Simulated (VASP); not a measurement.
# FeSi2 (P4/mmm) in VASP: vibrations by perturbation theory with PBEsol

Aim: the vibrations by perturbation theory of FeSi2 with PBEsol.

All numbers are computed with VASP 6.6.1; they aren't measurements. Logs are shortened: lines on timing, memory, paths and dates and some standing lists are left out, and cuts for length are marked.

## 1. The cell of the first run

It takes space group P4/mmm (No. 123, tetragonal). The conventional cell has a = 2.632 Å, b = 2.632 Å, c = 5.049 Å, α = 90.00°, β = 90.00°, γ = 90.00°. Fe (site symmetry 4/mmm) has 8 Si at 2.32 Å and 4 Fe at 2.63 Å within 3.1 Å. Si (site symmetry 4mm) has 6 Si at 2.29 to 2.76 Å and 4 Fe at 2.32 Å within 3.0 Å.

## 2. Vibrations by perturbation theory, PBEsol

INCAR reads:

```
SYSTEM = FeSi2
PREC = Accurate
ENCUT = 520
EDIFF = 1E-8
ISMEAR = -1
SIGMA = 0.15
LREAL = .False.
LASPH = .True.
NELM = 100
ALGO = Normal
ISIF = 2
LWAVE = .False.
LCHARG = .False.
GGA = PS
IBRION = 8
NSW = 1
```

KPOINTS reads:

```
Automatic mesh
0
Gamma
  16 16 8
  0 0 0
```

POSCAR reads:

```
FeSi2
1.0
    2.6317102002      0.0000000000      0.0000000000
    0.0000000000      2.6317102002      0.0000000000
    0.0000000000      0.0000000000      5.0491116213
Fe Si
1 2
Direct
    0.0000000000      0.0000000000      0.0000000000
    0.5000000000      0.5000000000      0.2731354307
    0.5000000000      0.5000000000      0.7268645693
```

Potentials or basis: VASP PAW PBE potentials, release 64 (Fe, Si).

Started as:

```sh
$ cat potpaw_PBE.64/Fe/POTCAR potpaw_PBE.64/Si/POTCAR > POTCAR
$ mpirun -np 1 vasp_std > vasp.out
```

OUTCAR:

```text
SYSTEM = FeSi2
   PREC = Accurate
   ENCUT = 520
   EDIFF = 1E-8
   ISMEAR = -1
   LREAL = .False.
   LASPH = .True.
   NELM = 100
   ISIF = 2
   GGA = PS
   IBRION = 8
   NSW = 1

 ion  position               nearest neighbor table
   1  0.000  0.000  0.000-   2 2.32   3 2.32   2 2.32   3 2.32   2 2.32   3 2.32   2 2.32   3 2.32

   2  0.500  0.500  0.273-   3 2.29   1 2.32   1 2.32   1 2.32   1 2.32   3 2.76
   3  0.500  0.500  0.727-   2 2.29   1 2.32   1 2.32   1 2.32   1 2.32   2 2.76

  LATTYP: Found a simple tetragonal cell.
 ALAT       =     2.6317102002
 C/A-ratio  =     1.9185667255

  Lattice vectors:

 A1 = (   2.6317102002,   0.0000000000,   0.0000000000)
 A2 = (   0.0000000000,   2.6317102002,   0.0000000000)
 A3 = (   0.0000000000,   0.0000000000,   5.0491116213)

Analysis of symmetry for initial positions (statically):
=====================================================================
 Subroutine PRICEL returns:
 Original cell was already a primitive cell.

 Routine SETGRP: Setting up the symmetry group for a
 simple tetragonal supercell.

 Subroutine GETGRP returns: Found 16 space group operations
 (whereof 16 operations were pure point group operations)
 out of a pool of 16 trial point group operations.

The static configuration has the point symmetry D_4h.

Analysis of symmetry for dynamics (positions and initial velocities):
=====================================================================
 Subroutine PRICEL returns:
 Original cell was already a primitive cell.

 Routine SETGRP: Setting up the symmetry group for a
 simple tetragonal supercell.

 Subroutine GETGRP returns: Found 16 space group operations
 (whereof 16 operations were pure point group operations)
 out of a pool of 16 trial point group operations.

The dynamic configuration has the point symmetry D_4h.

 Subroutine INISYM returns: Found 16 space group operations
 (whereof 16 operations are pure point group operations),
 and found     1 'primitive' translations

----------------------------------------------------------------------------------------

                                     Primitive cell

  volume of cell :      34.9696

  direct lattice vectors                    reciprocal lattice vectors
     2.631710200  0.000000000  0.000000000     0.379981048  0.000000000  0.000000000
     0.000000000  2.631710200  0.000000000     0.000000000  0.379981048  0.000000000
     0.000000000  0.000000000  5.049111621     0.000000000  0.000000000  0.198054643

  length of vectors
     2.631710200  2.631710200  5.049111621     0.379981048  0.379981048  0.198054643

  position of ions in fractional coordinates (direct lattice)
     0.000000000  0.000000000  0.000000000
     0.500000000  0.500000000  0.273135431
     0.500000000  0.500000000  0.726864569

  ion indices of the primitive-cell ions
   primitive index   ion index
                 1           1
                 2           2
                 3           3

----------------------------------------------------------------------------------------

 KPOINTS: Automatic mesh

Automatic generation of k-mesh.
 Grid dimensions read from file:
 generate k-points for:   16   16    8

 Generating k-lattice:

  Cartesian coordinates                     Fractional coordinates (reciprocal lattice)
[... 105 lines left out ...]
  ---------------------------------------------------
  free energy    TOTEN  =       -21.93640903 eV

  energy without entropy =      -21.86243933  energy(sigma->0) =      -21.89942418

 E-fermi :  10.5794     XC(G=0): -12.3352

 val. band max:       10.5794015947   @ k =   0.4375   0.3750   0.1250
 cond. band min:      10.5900059703   @ k =   0.4375   0.3750   0.0000
 fundamental gap:      0.0106043756
 Fermi energy:        10.5794276157

 k-point     1 :       0.0000    0.0000    0.0000
  band No.  band energies     occupation
      1      -3.7537      2.00000
      2       1.2180      2.00000
      3       2.2979      2.00000
      4       6.8209      2.00000
      5       8.8219      1.99998
      6       9.0774      1.99991
      7       9.0774      1.99991
      8      10.0418      1.94598
      9      15.5580      0.00000
     10      15.5580      0.00000
     11      17.3326      0.00000
     12      17.8426      0.00000
[... 331 lines left out ...]
 k-point    24 :       0.5000    0.1250    0.0000
  band No.  band energies     occupation
      1       0.7506      2.00000
      2       2.6492      2.00000
      3       3.6904      2.00000
      4       5.9421      2.00000
      5       6.4997      2.00000
      6       7.5244      2.00000
      7       8.6521      1.99999
      8       9.8286      1.98669
      9      10.7388      0.51359
     10      12.3506      0.00001
     11      13.0716      0.00000
     12      16.1956      0.00000

 [... further k-points ...]

------------------------ aborting loop because EDIFF is reached ----------------------------------------

  FORCE on cell =-STRESS in cart. coord.  units (eV):
  Direction    XX          YY          ZZ          XY          YZ          ZX
  --------------------------------------------------------------------------------------
  -------------------------------------------------------------------------------------
  Total        2.3092469      2.3092469      2.3189652      0.0000000      0.0000000      0.0000000
  in kB      105.8010192    105.8010192    106.2462756      0.0000000      0.0000000      0.0000000
  external PRESSURE =     105.9494380 kB  Pullay stress =       0.0000000 kB

 VOLUME and BASIS-vectors are now :
 -----------------------------------------------------------------------------
  energy-cutoff  :      520.00
  volume of cell :       34.97
      direct lattice vectors                 reciprocal lattice vectors
     2.631710200  0.000000000  0.000000000     0.379981048  0.000000000  0.000000000
     0.000000000  2.631710200  0.000000000     0.000000000  0.379981048  0.000000000
     0.000000000  0.000000000  5.049111621     0.000000000  0.000000000  0.198054643

 POSITION                                       TOTAL-FORCE (eV/Angst)
 -----------------------------------------------------------------------------------
      0.00000      0.00000      0.00000        -0.000000      0.000000     -0.000000
      1.31586      1.31586      1.37909        -0.000000      0.000000      0.025706
      1.31586      1.31586      3.67002         0.000000     -0.000000     -0.025706
 -----------------------------------------------------------------------------------
    total drift:                               -0.000000      0.000000      0.000000

  FREE ENERGIE OF THE ION-ELECTRON SYSTEM (eV)
  ---------------------------------------------------
  free  energy   TOTEN  =       -21.9364090309 eV

  energy  without entropy=      -21.8624393318  energy(sigma->0) =      -21.89942418

[... ionic steps 2 to 3 ...]

--------------------------------------- Ionic step        4  -------------------------------------------

------------------------ aborting loop because EDIFF is reached ----------------------------------------
[... 11 lines left out ...]
[... ionic steps 8 to 8 ...]

--------------------------------------- Ionic step        9  -------------------------------------------

 Free energy of the ion-electron system (eV)
  ---------------------------------------------------
  ---------------------------------------------------
  free energy    TOTEN  =        -0.03233178 eV

  energy without entropy =       -0.03234526

------------------------ aborting loop because EDIFF is reached ----------------------------------------

 INTERNAL STRAIN TENSOR  FOR ION    2  DIRECTION 3   (eV/Angst):
 -----------------------------------------------------------------------------
    -8.78871  0.00000  0.00000
     0.00000 -8.78871  0.00000
    -0.00000  0.00000  3.49865

 INTERNAL STRAIN TENSOR FOR ION    3 for displacements in x,y,z  (eV/Angst):
          X           Y           Z          XY          YZ          ZX
  --------------------------------------------------------------------------------
  x     0.00000     0.00000     0.00000     0.00000     0.00000     6.53707
  y     0.00000     0.00000     0.00000     0.00000     7.26665     0.00000
  z     8.78871     8.78871    -3.49865     0.00000     0.00000     0.00000

 SECOND DERIVATIVES (NOT SYMMETRIZED)
 ------------------------------------
               1X          1Y          1Z          2X          2Y          2Z          3X          3Y          3Z
  1X   -10.769658   -0.000000    0.000000    5.384829    0.000000    0.000000    5.384829    0.000000    0.000000
  1Y     0.000000  -10.769658    0.000000    0.000000    5.384829    0.000000    0.000000    5.384829    0.000000
  1Z     0.000000   -0.000000  -15.880841    0.000000    0.000000    7.940420    0.000000   -0.000000    7.940420
  2X     5.380144    0.000000    0.000000   -5.715019    0.000000    0.000000    0.334875    0.000000    0.000000
  2Y     0.000000    5.380144   -0.000000    0.000000   -5.715019    0.000000    0.000000    0.334875    0.000000
  2Z     0.000000    0.000000    7.938831   -0.000000    0.000000  -22.187244    0.000000    0.000000   14.248413
  3X     5.380144    0.000000    0.000000    0.334875    0.000000    0.000000   -5.715019    0.000000    0.000000
  3Y     0.000000    5.380144   -0.000000    0.000000    0.334875    0.000000    0.000000   -5.715019    0.000000
  3Z     0.000000    0.000000    7.938831    0.000000    0.000000   14.248413   -0.000000    0.000000  -22.187244

 Eigenvectors and eigenvalues of the dynamical matrix
 ----------------------------------------------------

   1 f  =   17.806428 THz   111.881087 2PiTHz  593.958507 cm-1    73.641436 meV
             X         Y         Z           dx          dy          dz
      0.000000  0.000000  0.000000    -0.000000    0.000000   -0.000000
      1.315855  1.315855  1.379091     0.000000   -0.000000    0.707107
      1.315855  1.315855  3.670020     0.000000   -0.000000   -0.707107
[... 43 lines left out ...]
   9 f/i=    0.002109 THz     0.013253 2PiTHz    0.070356 cm-1     0.008723 meV
             X         Y         Z           dx          dy          dz
      0.000000  0.000000  0.000000     0.691777   -0.140659   -0.000000
      1.315855  1.315855  1.379091     0.490786   -0.099792   -0.000000
      1.315855  1.315855  3.670020     0.490786   -0.099792   -0.000000

--------------------------------------------------------------------------------------------------------

 ELASTIC MODULI CONTR FROM IONIC RELAXATION (kBar)
 Direction    XX          YY          ZZ          XY          YZ          ZX
 --------------------------------------------------------------------------------
 XX        -194.2553   -194.2553     77.3301      0.0000     -0.0000      0.0000
 YY        -194.2553   -194.2553     77.3301      0.0000     -0.0000      0.0000
 ZZ          77.3301     77.3301    -30.7840      0.0000      0.0000     -0.0000
 XY           0.0000      0.0000      0.0000      0.0000      0.0000      0.0000
 YZ          -0.0000     -0.0000      0.0000      0.0000   -799.7783     -0.0000
 ZX           0.0000      0.0000     -0.0000      0.0000     -0.0000   -647.2429
 --------------------------------------------------------------------------------
```

It took 6.5 min on 1 thread of AMD EPYC 9R45 (Zen 5), shared host; peak memory 0.75 GiB.

Results:

```
Highest phonon frequency at Γ : 594 cm⁻¹
```

Phonon frequencies in cm⁻¹ (negative: imaginary):
| q point | frequencies |
| --- | --- |
| (0.000, 0.000, 0.000) | 0 0 0 242 242 323 323 393 594 |

Caveat: the cell stands under pressure or tension, which shifts response properties; the PAW data sets were made with another functional, which shifts forces and pressure a little; the run has no spin polarisation. Spin polarisation is off, so any magnetic state and its effect on volume and gap are missing.
